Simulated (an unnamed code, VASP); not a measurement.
HfH3: VASP beside the unnamed code

Contents of POSCAR:

```
HfH3
1.0
   -1.5362500000      1.4918500000      3.0323100000
    1.5263500000     -1.4972300000      3.0300400000
    1.5469200000      1.5078900000     -3.0350200000
Hf H
1 3
Direct
    0.0230400000      0.0166500000      0.0139900000
    0.8191000000      0.2168100000      0.5353800000
    0.3070937647      0.7102625828      0.5817258785
    0.5008700000      0.4713600000      0.9859600000
```

Contents of INCAR.step1:

```
  PREC = Accurate
  ENCUT = 520
  ISMEAR = 1
  SIGMA = 0.1
  LREAL = False
  LASPH = True
  NELM = 80
  NBANDS = 14
  GGA = PE
  ALGO = Normal
  EDIFF = 1E-4
  LWAVE = True
  LCHARG = False
```

File INCAR.step2:

```
  PREC = Accurate
  ENCUT = 520
  EDIFF = 1E-6
  ISMEAR = 1
  SIGMA = 0.1
  LREAL = False
  LASPH = True
  NELM = 80
  ALGO = Normal
  ISIF = 2
  LWAVE = False
  LCHARG = False
  METAGGA = R2SCAN
  LMIXTAU = True
  NBANDS = 14
  ISTART = 1
```

File KPOINTS:

```
Automatic mesh
0
Gamma
  6 6 7
```

Input for the unnamed code:

```yaml
crystal:
  lattice:
    - [-1.53625, 1.49185, 3.03231]
    - [1.52635, -1.49723, 3.03004]
    - [1.54692, 1.50789, -3.03502]
  atoms:
    - { symbol: Hf, position: [0.02304, 0.01665, 0.01399] }
    - { symbol: H, position: [0.8191, 0.21681, 0.53538] }
    - { symbol: H, position: [0.30709376470576527, 0.7102625827556762, 0.5817258784811791] }
    - { symbol: H, position: [0.50087, 0.47136, 0.98596] }
basis:
  ecutwfc: 650.0
  xc_grid: 2
kpoints:
  mp_grid:
    grid: [6, 6, 7]
hamiltonian:
  xc: r2scan
scf:
  convergence:
    dr2_threshold: 1.0e-09
  occupations:
    method: cold
output:
  forces: true
  stress: true
```

Alike in both runs: task single point; functional r2SCAN; k mesh 6 × 6 × 7; no spin polarisation.

|  | VASP | unnamed code |
| --- | --- | --- |
| version | VASP 6.6.1 | unnamed code |
| potentials or method | VASP PAW PBE potentials, release 64 (Hf_pv, H), cutoff 520 eV | plane waves, PAW |
| occupations | methfessel-paxton of order 1, width 0.1 eV | cold |
| valence electrons in the cell | 13 | 29 |

|  | VASP | unnamed code | unnamed code less VASP |
| --- | --- | --- | --- |
| pressure (GPa) | 2.8 | 4.0 | +1.19 |
| traceless stress, the component that is largest in VASP (GPa) | 5.08 | 5.07 | -0.013 |
| rms of the force components (eV/Å) | 0.548 | 0.549 | +0.0009 |

VASP's potentials were made for PBE, not for r2SCAN. Atom by atom the forces differ by 0.005 eV/Å (rms over components). VASP's potentials hold 13 valence electrons a cell and the unnamed code's 29, so a difference there can come from the potentials and not from the codes. The unnamed code's warnings: stress scf threshold loose.

The k mesh is coarse, so the values compare programs but aren't converged. Spin-orbit coupling is off throughout.
